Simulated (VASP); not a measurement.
# WS2 in VASP: single point with r2SCAN+rVV10

Aim: the single point of WS2 with r2SCAN+rVV10.

Everything below comes from runs of VASP 6.6.1. Logs are shortened: lines on timing, memory, paths and dates and some standing lists are left out, and cuts for length are marked.

**1. The cell of the first run**

The cell holds a slab with vacuum, 3 atoms: a = 3.170 Å, b = 3.170 Å, c = 30.372 Å, α = 90.00°, β = 90.00°, γ = 120.00°.

**2. Single point, r2SCAN+rVV10**

POSCAR reads:

```
WS2
1.0
    3.1699807571      0.0000000000      0.0000000000
   -1.5849903785      2.7452838651      0.0000000000
    0.0000000000      0.0000000000     30.3721072281
S W
2 1
Direct
    0.6666666667      0.3333333333      0.6322372236
    0.6666666667      0.3333333333      0.7381691374
    0.3333333333      0.6666666667      0.6872306191
```

INCAR.step1 reads:

```
PREC = Accurate ; ENCUT = 440
ISMEAR = 0 ; SIGMA = 0.04
LREAL = F ; LASPH = T
NELM = 120 ; LDIPOL = T
IDIPOL = 3 ; DIPOL = 0.5 0.5 0.686
NBANDS = 20 ; GGA = PE
ALGO = Normal ; EDIFF = 1E-5
LWAVE = T ; LCHARG = F
GGA_COMPAT = F ; NELMDL = -8
```

INCAR.step2 reads:

```
PREC = Accurate ; ENCUT = 440
EDIFF = 1E-6 ; ISMEAR = 0
SIGMA = 0.04 ; LREAL = F
LASPH = T ; NELM = 120
ALGO = Normal ; ISIF = 2
LWAVE = F ; LCHARG = T
LDIPOL = T ; IDIPOL = 3
DIPOL = 0.5 0.5 0.686 ; METAGGA = R2SCAN
LMIXTAU = T ; LUSE_VDW = T
IVDW_NL = 2 ; BPARAM = 11.95
CPARAM = 0.0093 ; LELF = T
LVHAR = T ; LVACPOTAV = T
NBANDS = 20 ; ISTART = 1
GGA_COMPAT = F
```

KPOINTS reads:

```
regular mesh
0
Gamma
  15 15 1
```

Potentials or basis: VASP PAW PBE potentials, release 64 (S, W_sv).

Started as:

```bash
$ cat potpaw_PBE.64/S/POTCAR potpaw_PBE.64/W_sv/POTCAR > POTCAR
$ cp INCAR.step1 INCAR
$ mpirun -np 1 vasp_std > vasp.out
$ cp INCAR.step2 INCAR
$ mpirun -np 1 vasp_std > vasp.out
```

OUTCAR:

```text
PREC = Accurate
   ENCUT = 440
   EDIFF = 1E-6
   ISMEAR = 0
   LREAL = F
   LASPH = T
   NELM = 120
   ISIF = 2
   METAGGA = R2SCAN
   IVDW_NL = 2
   BPARAM = 11.95
   ISTART = 1

 ion  position               nearest neighbor table
   1  0.667  0.333  0.632-   3 2.48   3 2.48   3 2.48
   2  0.667  0.333  0.738-   3 2.40   3 2.40   3 2.40
   3  0.333  0.667  0.687-   2 2.40   2 2.40   2 2.40   1 2.48   1 2.48   1 2.48

  LATTYP: Found a hexagonal cell.
 ALAT       =     3.1699807571
 C/A-ratio  =     9.5811645418

  Lattice vectors:

 A1 = (   3.1699807571,   0.0000000000,   0.0000000000)
 A2 = (  -1.5849903785,   2.7452838651,   0.0000000000)
 A3 = (   0.0000000000,   0.0000000000,  30.3721072281)

Analysis of symmetry for initial positions (statically):
=====================================================================
 Subroutine PRICEL returns:
 Original cell was already a primitive cell.

 Routine SETGRP: Setting up the symmetry group for a
 hexagonal supercell.

 Subroutine GETGRP returns: Found  6 space group operations
 (whereof  6 operations were pure point group operations)
 out of a pool of 24 trial point group operations.

The static configuration has the point symmetry C_3v.

Analysis of symmetry for dynamics (positions and initial velocities):
=====================================================================
 Subroutine PRICEL returns:
 Original cell was already a primitive cell.

 Routine SETGRP: Setting up the symmetry group for a
 hexagonal supercell.

 Subroutine GETGRP returns: Found  6 space group operations
 (whereof  6 operations were pure point group operations)
 out of a pool of 24 trial point group operations.

The dynamic configuration has the point symmetry C_3v.

 Subroutine INISYM returns: Found  6 space group operations
 (whereof  6 operations are pure point group operations),
 and found     1 'primitive' translations

----------------------------------------------------------------------------------------

                                     Primitive cell

  volume of cell :     264.3132

  direct lattice vectors                    reciprocal lattice vectors
     3.169980757  0.000000000  0.000000000     0.315459328  0.182130528  0.000000000
    -1.584990378  2.745283865  0.000000000     0.000000000  0.364261056  0.000000000
     0.000000000  0.000000000 30.372107228     0.000000000  0.000000000  0.032924946

  length of vectors
     3.169980757  3.169980757 30.372107228     0.364261056  0.364261056  0.032924946

  position of ions in fractional coordinates (direct lattice)
     0.666666667  0.333333333  0.632237224
     0.666666667  0.333333333  0.738169137
     0.333333333  0.666666667  0.687230619

  ion indices of the primitive-cell ions
   primitive index   ion index
                 1           1
                 2           2
                 3           3

----------------------------------------------------------------------------------------

 KPOINTS: regular mesh

Automatic generation of k-mesh.
 Grid dimensions read from file:
 generate k-points for:   15   15    1

 Generating k-lattice:

  Cartesian coordinates                     Fractional coordinates (reciprocal lattice)
     0.021030622  0.012142035  0.000000000     0.066666667  0.000000000  0.000000000
     0.000000000  0.024284070  0.000000000     0.000000000  0.066666667  0.000000000
     0.000000000  0.000000000  0.032924946     0.000000000  0.000000000  1.000000000

  Length of vectors
     0.024284070  0.024284070  0.032924946

  Shift w.r.t. Gamma in fractional coordinates (k-lattice)
     0.000000000  0.000000000  0.000000000

 Subroutine IBZKPT returns following result:
 ===========================================

 Found     27 irreducible k-points:

 Following reciprocal coordinates:
            Coordinates               Weight
  0.000000  0.000000  0.000000      1.000000
  0.066667  0.000000  0.000000      6.000000
  0.133333  0.000000  0.000000      6.000000
  0.200000  0.000000  0.000000      6.000000
  0.266667  0.000000  0.000000      6.000000
  0.333333 -0.000000  0.000000      6.000000
[... 16 lines left out ...]
  0.333333  0.200000  0.000000     12.000000
  0.400000  0.200000  0.000000      6.000000
 [... further k-points ...]
   k-points           NKPTS =     27   k-points in BZ     NKDIM =     27   number of bands    NBANDS=     20
   number of dos      NEDOS =    301   number of ions     NIONS =      3
   total plane-waves  NPLWV = 120960
   dimension x,y,z NGX =    24 NGY =   24 NGZ =  210
   dimension x,y,z NGXF=    48 NGYF=   48 NGZF=  420
   ions per type =               2   1
   NGX,Y,Z   is equivalent  to a cutoff of  12.59, 12.59, 11.49 a.u.
   NGXF,Y,Z  is equivalent  to a cutoff of  25.17, 25.17, 22.99 a.u.
 SYSTEM =  unknown system
   PREC   = accura    normal or accurate (medium, high low for compatibility)
   ISTART =      1    job   : 0-new  1-cont  2-samecut
   ICHARG =      0    charge: 1-file 2-atom 10-const
   ISPIN  =      1    spin polarized calculation?
   LNONCOLLINEAR =      F non collinear calculations
   LSORBIT =      F    spin-orbit coupling
   LASPH  =      T    aspherical Exc in radial PAW
   ENCUT  =  440.0 eV  32.34 Ry    5.69 a.u.   5.42  5.42 51.95*2*pi/ulx,y,z
   NELM   =    120;   NELMIN=  2; NELMDL=  0     # of ELM steps
   EDIFF  = 0.1E-05   stopping-criterion for ELM
   LREAL  =      F    real-space projection
   EDIFFG = 0.1E-04   stopping-criterion for IOM
   NSW    =      0    number of steps for IOM
   IBRION =     -1    ionic relax: 0-MD 1-quasi-New 2-CG
   NFREE  =      0    steps in history (QN), initial steepest desc. (CG)
   ISIF   =      2    stress and relaxation
   ISYM   =      2    0-nonsym 1-usesym 2-fastsym
   POTIM  = 0.5000    time-step for ionic-motion
   TEBEG  =    0.0;   TEEND  =   0.0 temperature during run
   PSTRESS=    0.0 pullay stress
   NELECT =      26.0000    total number of electrons
   NUPDOWN=      -1.0000    fix difference up-down
   EMIN   =  10.00;   EMAX   =-10.00  energy-range for DOS
   EFERMI =   0.00;   METHOD = LEGACY
   ISMEAR =     0;   SIGMA  =   0.04  broadening in eV -4-tet -1-fermi 0-gaus
   EFERMI_NEDOS =   21; number of points for ismear=-14 and -15
   IALGO  =     38    algorithm
   IMIX   =      4    mixing-type and parameters
     AMIX     =   0.40;   BMIX     =  1.00
     AMIX_MAG =   1.60;   BMIX_MAG =  1.00
  volume/ion in A,a.u.               =      88.10       594.56
  Fermi-wavevector in a.u.,A,eV,Ry     =   0.755718  1.428100  7.770416  0.571109
  Thomas-Fermi vector in A             =   1.853676
   LORBIT       =      0    0 simple, 1 ext, 2 COOP (PROOUT), +10 PAW based schemes
   METAGGA = R2SCAN    functional components
   LHFCALC =     F    Hartree Fock is set to
   AEXX    =    0.0000 exact exchange contribution
   IVDW_NL    =     2    kernel type
   BPARAM     =11.9500
   IVDW    =     0    specifies the selected vdW correction
   LEPSILON=     F    determine dielectric tensor
   LRPA    =     F    only Hartree local field effects (RPA)
 non-spin polarized calculation
 Gauss-broadening in eV      SIGMA  =   0.04
  energy-cutoff  :      440.00
  volume of cell :      264.31
 maximum number of plane-waves:      5647
 NGX is ok and might be reduce to    24
   NGX = 11   NGY = 11   NGZ =103

 number of electron      25.9999996 magnetization

 dipolmoment           0.000000      0.000000      0.001180 electrons x Angstroem

 Free energy of the ion-electron system (eV)
  ---------------------------------------------------
  ext. energy  EPLUGINS =         0.00000000
  ---------------------------------------------------
  free energy    TOTEN  =       -69.29210880 eV

  energy without entropy =      -69.29210880  energy(sigma->0) =      -69.29210880

 E-fermi :  -2.9427     XC(G=0):  -2.6253

 val. band max:       -3.3289100032   @ k =   0.3333   0.3333   0.0000
 cond. band min:      -1.2958390707   @ k =   0.2000   0.1333   0.0000
 fundamental gap:      2.0330709325
 Fermi energy:        -2.9426749910

 k-point     1 :       0.0000    0.0000    0.0000
  band No.  band energies     occupation
      1     -79.3219      2.00000
      2     -42.9001      2.00000
      3     -42.7224      2.00000
      4     -42.7224      2.00000
      5     -18.6840      2.00000
      6     -17.1060      2.00000
[... 12 lines left out ...]
     19       2.4979      0.00000
     20       2.5830      0.00000

 k-point     2 :       0.0667    0.0000    0.0000
  band No.  band energies     occupation
      1     -79.3210      2.00000
      2     -42.8972      2.00000
      3     -42.7384      2.00000
      4     -42.7261      2.00000
      5     -18.6081      2.00000
      6     -17.0745      2.00000
[... 12 lines left out ...]
     19       2.5879      0.00000
     20       2.7074      0.00000

 k-point     3 :       0.1333    0.0000    0.0000
  band No.  band energies     occupation
      1     -79.3186      2.00000
      2     -42.8891      2.00000
      3     -42.7835      2.00000
      4     -42.7366      2.00000
      5     -18.3878      2.00000
      6     -16.9829      2.00000
[... 12 lines left out ...]
     19       2.8533      0.00000
     20       3.0181      0.00000

 k-point     4 :       0.2000    0.0000    0.0000
  band No.  band energies     occupation
      1     -79.3150      2.00000
      2     -42.8773      2.00000
      3     -42.8490      2.00000
      4     -42.7521      2.00000
      5     -18.0454      2.00000
      6     -16.8400      2.00000
[... 429 lines left out ...]
 k-point    23 :       0.3333    0.2000    0.0000
  band No.  band energies     occupation
      1     -79.3011      2.00000
      2     -43.0342      2.00000
      3     -42.8775      2.00000
      4     -42.8299      2.00000
      5     -16.4680      2.00000
      6     -16.0786      2.00000
[... 12 lines left out ...]
     19       5.2689      0.00000
     20       6.0011      0.00000

 k-point    24 :       0.4000    0.2000    0.0000
  band No.  band energies     occupation
      1     -79.3005      2.00000
      2     -43.0413      2.00000
      3     -42.8858      2.00000
      4     -42.8276      2.00000
      5     -16.3847      2.00000
      6     -16.0136      2.00000
[... 12 lines left out ...]
     19       5.2952      0.00000
     20       6.3370      0.00000

 [... further k-points ...]

------------------------ aborting loop because EDIFF is reached ----------------------------------------

  FORCE on cell =-STRESS in cart. coord.  units (eV):
  Direction    XX          YY          ZZ          XY          YZ          ZX
  --------------------------------------------------------------------------------------
  -------------------------------------------------------------------------------------
  Total       -0.7392511     -0.7392511     -2.8082424     -0.0000000      0.0000000      0.0000000
  in kB       -4.4810912     -4.4810912    -17.0226187     -0.0000000      0.0000000      0.0000000
  external PRESSURE =      -8.6616003 kB  Pullay stress =       0.0000000 kB

 VOLUME and BASIS-vectors are now :
 -----------------------------------------------------------------------------
  energy-cutoff  :      440.00
  volume of cell :      264.31
      direct lattice vectors                 reciprocal lattice vectors
     3.169980757  0.000000000  0.000000000     0.315459328  0.182130528  0.000000000
    -1.584990378  2.745283865  0.000000000     0.000000000  0.364261056  0.000000000
     0.000000000  0.000000000 30.372107228     0.000000000  0.000000000  0.032924946

 POSITION                                       TOTAL-FORCE (eV/Angst)
 -----------------------------------------------------------------------------------
      1.58499      0.91509     19.20238         0.000000     -0.000000      1.751537
      1.58499      0.91509     22.41975        -0.000000      0.000000      0.127862
     -0.00000      1.83019     20.87264        -0.000000      0.000000     -1.879399
 -----------------------------------------------------------------------------------
    total drift:                               -0.000001     -0.000001      0.000160

  FREE ENERGIE OF THE ION-ELECTRON SYSTEM (eV)
  ---------------------------------------------------
  free  energy   TOTEN  =       -69.2921087985 eV

  energy  without entropy=      -69.2921087985  energy(sigma->0) =      -69.29210880

 vacuum level on the upper side and lower side of the slab         2.539         2.515
```

Wall time 8.7 min (1 thread of Intel Xeon 8481C, shared host); peak memory 0.86 GiB.

What came out:

| Quantity | Value |
| --- | --- |
| Free energy | -69.2921 eV |
| Largest force | 1.879 eV/Å |
| Band gap on the k mesh | 2.03 eV (least direct gap 2.09 eV) |

Forces in eV/Å, atoms in the order of the input:
```
S    0.000  0.000  1.752
S    0.000  0.000  0.128
W    0.000  0.000 -1.879
```

Caveat: the PAW data sets were made with another functional, which shifts forces and pressure a little; spin-orbit coupling is left out, which moves the levels of the heavy elements.
